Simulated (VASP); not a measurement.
# TlSn (P4/mmm) in VASP: a series of runs

Runs on TlSn. Level: LDA. Tasks: single point.

Program: VASP 6.6.1. These are calculated values, not measurements. Logs are shortened: lines on timing, memory, paths and dates and some standing lists are left out, and cuts for length are marked.

### Step 1. The cell of the first run

It takes space group P4/mmm (No. 123, tetragonal). Conventional cell: a = 3.662 Å, b = 3.662 Å, c = 4.433 Å, α = 90.00°, β = 90.00°, γ = 90.00°. Within 4.5 Å of Tl (site symmetry 4/mmm) lie 8 Sn at 3.41 Å and 6 Tl at 3.66 to 4.43 Å. Within 4.5 Å of Sn (site symmetry 4/mmm) lie 8 Tl at 3.41 Å and 6 Sn at 3.66 to 4.43 Å.

### Step 2. Single point, LDA

INCAR reads:

```
PREC     = Accurate       # precision mode
ENCUT    = 500            # plane-wave cutoff, eV
EDIFF    = 1E-6           # SCF threshold, eV
ISMEAR   = -1             # smearing method
SIGMA    = 0.1            # smearing width, eV
LREAL    = F              # projectors in reciprocal space
LASPH    = T              # aspherical terms in the spheres
NELM     = 120            # most SCF steps
ALGO     = Normal         # electronic algorithm
ISIF     = 2              # what is computed and relaxed
LWAVE    = F              # write WAVECAR
LCHARG   = F              # write CHGCAR
GGA      = CA             # functional
NBANDS   = 20             # bands
GGA_COMPAT= F
```

KPOINTS reads:

```
regular mesh
0
Gamma
  8 8 7
```

POSCAR reads:

```
TlSn
1.0
    3.6622976918      0.0000000000      0.0000000000
    0.0000000000      3.6622976918      0.0000000000
    0.0000000000      0.0000000000      4.4325723917
Tl Sn
1 1
Direct
    0.0000000000      0.0000000000      0.0000000000
    0.5000000000      0.5000000000      0.5000000000
```

Potentials or basis: VASP PAW LDA potentials, release 64 (Tl_d, Sn_d).

Run with:

```
$ cat potpaw_LDA.64/Tl_d/POTCAR potpaw_LDA.64/Sn_d/POTCAR > POTCAR
$ mpirun -np 1 vasp_std > vasp.out
```

OUTCAR:

```text
PREC = Accurate
   ENCUT = 500
   EDIFF = 1E-6
   ISMEAR = -1
   LREAL = F
   LASPH = T
   NELM = 120
   ISIF = 2
   GGA = CA

 ion  position               nearest neighbor table
   1  0.000  0.000  0.000-   2 3.41   2 3.41   2 3.41   2 3.41   2 3.41   2 3.41   2 3.41   2 3.41

   2  0.500  0.500  0.500-   1 3.41   1 3.41   1 3.41   1 3.41   1 3.41   1 3.41   1 3.41   1 3.41

  LATTYP: Found a simple tetragonal cell.
 ALAT       =     3.6622976918
 C/A-ratio  =     1.2103255291

  Lattice vectors:

 A1 = (   3.6622976918,   0.0000000000,   0.0000000000)
 A2 = (   0.0000000000,   3.6622976918,   0.0000000000)
 A3 = (   0.0000000000,   0.0000000000,   4.4325723917)

Analysis of symmetry for initial positions (statically):
=====================================================================
 Subroutine PRICEL returns:
 Original cell was already a primitive cell.

 Routine SETGRP: Setting up the symmetry group for a
 simple tetragonal supercell.

 Subroutine GETGRP returns: Found 16 space group operations
 (whereof 16 operations were pure point group operations)
 out of a pool of 16 trial point group operations.

The static configuration has the point symmetry D_4h.

Analysis of symmetry for dynamics (positions and initial velocities):
=====================================================================
 Subroutine PRICEL returns:
 Original cell was already a primitive cell.

 Routine SETGRP: Setting up the symmetry group for a
 simple tetragonal supercell.

 Subroutine GETGRP returns: Found 16 space group operations
 (whereof 16 operations were pure point group operations)
 out of a pool of 16 trial point group operations.

The dynamic configuration has the point symmetry D_4h.

 Subroutine INISYM returns: Found 16 space group operations
 (whereof 16 operations are pure point group operations),
 and found     1 'primitive' translations

----------------------------------------------------------------------------------------

                                     Primitive cell

  volume of cell :      59.4515

  direct lattice vectors                    reciprocal lattice vectors
     3.662297692  0.000000000  0.000000000     0.273052625  0.000000000  0.000000000
     0.000000000  3.662297692  0.000000000     0.000000000  0.273052625  0.000000000
[... 78 lines left out ...]
   ICHARG =      2    charge: 1-file 2-atom 10-const
   ISPIN  =      1    spin polarized calculation?
   LNONCOLLINEAR =      F non collinear calculations
   LSORBIT =      F    spin-orbit coupling
   LASPH  =      T    aspherical Exc in radial PAW
   ENCUT  =  500.0 eV  36.75 Ry    6.06 a.u.   6.68  6.68  8.08*2*pi/ulx,y,z
   NELM   =    120;   NELMIN=  2; NELMDL= -5     # of ELM steps
   EDIFF  = 0.1E-05   stopping-criterion for ELM
   LREAL  =      F    real-space projection
   EDIFFG = 0.1E-04   stopping-criterion for IOM
   NSW    =      0    number of steps for IOM
   IBRION =     -1    ionic relax: 0-MD 1-quasi-New 2-CG
   NFREE  =      0    steps in history (QN), initial steepest desc. (CG)
   ISIF   =      2    stress and relaxation
   ISYM   =      2    0-nonsym 1-usesym 2-fastsym
   POTIM  = 0.5000    time-step for ionic-motion
   TEBEG  =    0.0;   TEEND  =   0.0 temperature during run
   PSTRESS=    0.0 pullay stress
   NELECT =      27.0000    total number of electrons
   NUPDOWN=      -1.0000    fix difference up-down
   EMIN   =  10.00;   EMAX   =-10.00  energy-range for DOS
   EFERMI =   0.00;   METHOD = LEGACY
   ISMEAR =    -1;   SIGMA  =   0.10  broadening in eV -4-tet -1-fermi 0-gaus
   EFERMI_NEDOS =   21; number of points for ismear=-14 and -15
   IALGO  =     38    algorithm
   IMIX   =      4    mixing-type and parameters
     AMIX     =   0.40;   BMIX     =  1.00
     AMIX_MAG =   1.60;   BMIX_MAG =  1.00
  volume/ion in A,a.u.               =      29.73       200.60
  Fermi-wavevector in a.u.,A,eV,Ry     =   1.258370  2.377975 21.544760  1.583495
  Thomas-Fermi vector in A             =   2.391983
   LORBIT       =      0    0 simple, 1 ext, 2 COOP (PROOUT), +10 PAW based schemes
   GGA     = CA    functional components
   LHFCALC =     F    Hartree Fock is set to
   AEXX    =    0.0000 exact exchange contribution
   IVDW    =     0    specifies the selected vdW correction
   LEPSILON=     F    determine dielectric tensor
   LRPA    =     F    only Hartree local field effects (RPA)
 non-spin polarized calculation
  energy-cutoff  :      500.00
  volume of cell :       59.45
 maximum number of plane-waves:      1526
 NGX is ok and might be reduce to    28

 number of electron      26.9999983 magnetization

 Free energy of the ion-electron system (eV)
  ---------------------------------------------------
  ext. energy  EPLUGINS =         0.00000000
  ---------------------------------------------------
  free energy    TOTEN  =        -7.23466667 eV

  energy without entropy =       -7.19806543  energy(sigma->0) =       -7.21636605

 E-fermi :   6.2809     XC(G=0): -10.2504

 val. band max:        6.2636138805   @ k =   0.3750   0.1250   0.0000
 cond. band min:       6.3028230366   @ k =   0.2500   0.0000   0.0000
 fundamental gap:      0.0392091561
 Fermi energy:         6.2809403218

 k-point     1 :       0.0000    0.0000    0.0000
  band No.  band energies     occupation
      1     -15.1110      2.00000
      2     -15.0849      2.00000
      3     -15.0586      2.00000
      4     -15.0586      2.00000
      5     -15.0455      2.00000
      6      -5.1627      2.00000
[... 541 lines left out ...]
     19      14.7989      0.00000
     20      15.9043      0.00000

 [... further k-points ...]

------------------------ aborting loop because EDIFF is reached ----------------------------------------

  FORCE on cell =-STRESS in cart. coord.  units (eV):
  Direction    XX          YY          ZZ          XY          YZ          ZX
  --------------------------------------------------------------------------------------
  -------------------------------------------------------------------------------------
  Total       -1.7738454     -1.7738454     -1.0601097      0.0000000      0.0000000     -0.0000000
  in kB      -47.8038872    -47.8038872    -28.5692114      0.0000000      0.0000000     -0.0000000
  external PRESSURE =     -41.3923286 kB  Pullay stress =       0.0000000 kB

 VOLUME and BASIS-vectors are now :
 -----------------------------------------------------------------------------
  energy-cutoff  :      500.00
  volume of cell :       59.45
      direct lattice vectors                 reciprocal lattice vectors
     3.662297692  0.000000000  0.000000000     0.273052625  0.000000000  0.000000000
     0.000000000  3.662297692  0.000000000     0.000000000  0.273052625  0.000000000
     0.000000000  0.000000000  4.432572392     0.000000000  0.000000000  0.225602632

 POSITION                                       TOTAL-FORCE (eV/Angst)
 -----------------------------------------------------------------------------------
      0.00000      0.00000      0.00000         0.000000      0.000000      0.000000
      1.83115      1.83115      2.21629         0.000000      0.000000      0.000000
 -----------------------------------------------------------------------------------
    total drift:                                0.000000      0.000000      0.000000

  FREE ENERGIE OF THE ION-ELECTRON SYSTEM (eV)
  ---------------------------------------------------
  free  energy   TOTEN  =        -7.2346666745 eV

  energy  without entropy=       -7.1980654327  energy(sigma->0) =       -7.21636605
```

OSZICAR:

```text
N       E                     dE             d eps       ncg     rms          rms(c)
DAV:   1     0.196659547773E+03    0.19666E+03   -0.13432E+04  2468   0.165E+03
DAV:   2     0.727526389808E+01   -0.18938E+03   -0.18432E+03  2428   0.420E+02
DAV:   3    -0.690650948866E+01   -0.14182E+02   -0.14034E+02  2768   0.102E+02
DAV:   4    -0.726784783094E+01   -0.36134E+00   -0.36108E+00  2672   0.162E+01
DAV:   5    -0.727896925465E+01   -0.11121E-01   -0.11121E-01  2964   0.298E+00    0.256E+00
DAV:   6    -0.724316036813E+01    0.35809E-01   -0.63772E-02  2748   0.224E+00    0.173E+00
DAV:   7    -0.723531305537E+01    0.78473E-02   -0.24533E-02  2876   0.141E+00    0.579E-01
DAV:   8    -0.723466631150E+01    0.64674E-03   -0.16486E-03  2588   0.393E-01    0.269E-02
DAV:   9    -0.723466690661E+01   -0.59511E-06   -0.49798E-05  3320   0.590E-02    0.967E-03
DAV:  10    -0.723466667450E+01    0.23211E-06   -0.49234E-06  2756   0.218E-02
   1 F= -.72346667E+01 E0= -.72163661E+01  d E =-.366012E-01
```

Run time: 27 s. Hardware: 1 thread of Intel Xeon 8481C, shared host; peak memory 0.19 GiB.

Results:

```yaml
Free_energy: -7.2347 eV
Pressure: -4.1 GPa
Band_gap_on_the_k_mesh: zero (an odd number of electrons rules out a gap without spin polarisation)
```

Stress tensor (GPa, compression positive):
```
-4.78  0.00  0.00
 0.00 -4.78  0.00
 0.00  0.00 -2.86
```

Caveat: the cell stands under tension; spin-orbit coupling is left out, which moves the levels of the heavy elements.

### Step 3. Single point, LDA

This run uses another cell than the first one, of 30.30 Å³/atom.

INCAR reads:

```
PREC = Accurate ; ENCUT = 500
EDIFF = 1E-6 ; ISMEAR = -1
SIGMA = 0.1 ; LREAL = False
LASPH = True ; NELM = 120
ALGO = Normal ; ISIF = 2
LWAVE = False ; LCHARG = True
LELF = True ; LVHAR = True
NBANDS = 20 ; GGA_COMPAT = False
```

KPOINTS is that of step 2.

POSCAR reads:

```
TlSn
1.0
    3.6856250576      0.0000000000      0.0000000000
    0.0000000000      3.6856250576      0.0000000000
    0.0000000000      0.0000000000      4.4608060981
Tl Sn
1 1
Direct
    0.0000000000      0.0000000000      0.0000000000
    0.5000000000      0.5000000000      0.5000000000
```

Potentials or basis: VASP PAW LDA potentials, release 64 (Tl_d, Sn_d).

Run with:

```
$ cat potpaw_LDA.64/Tl_d/POTCAR potpaw_LDA.64/Sn_d/POTCAR > POTCAR
$ mpirun -np 1 vasp_std > vasp.out
```

Wall time 69 s (1 thread of Intel Xeon 8481C, shared host); peak memory 0.19 GiB.

The run converged. Its results:

```yaml
Free_energy: -7.2040 eV
Pressure: -4.7 GPa
Band_gap_on_the_k_mesh: zero (an odd number of electrons rules out a gap without spin polarisation)
```

Stress tensor (GPa, compression positive):
```
-5.29  0.00  0.00
 0.00 -5.29  0.00
 0.00  0.00 -3.40
```

Levels at points of the mesh, in eV from the Fermi level:
```csv
k point,band 11,band 12,band 13,band 14,band 15,band 16,band 17,band 18
"(0.00, 0.00, 0.00)",-9.99,-3.16,-1.39,1.61,1.61,5.20,6.05,8.23
"(0.50, 0.00, 0.00)",-7.39,-6.76,1.08,1.49,1.70,2.49,3.98,5.69
"(0.50, 0.50, 0.00)",-5.35,-4.58,-2.83,-2.83,2.29,4.28,4.28,4.36
```

Caveat: the cell stands under tension; spin-orbit coupling is left out, which moves the levels of the heavy elements.

The gap in the log of VASP goes by the Fermi energy; the results here count the filled bands.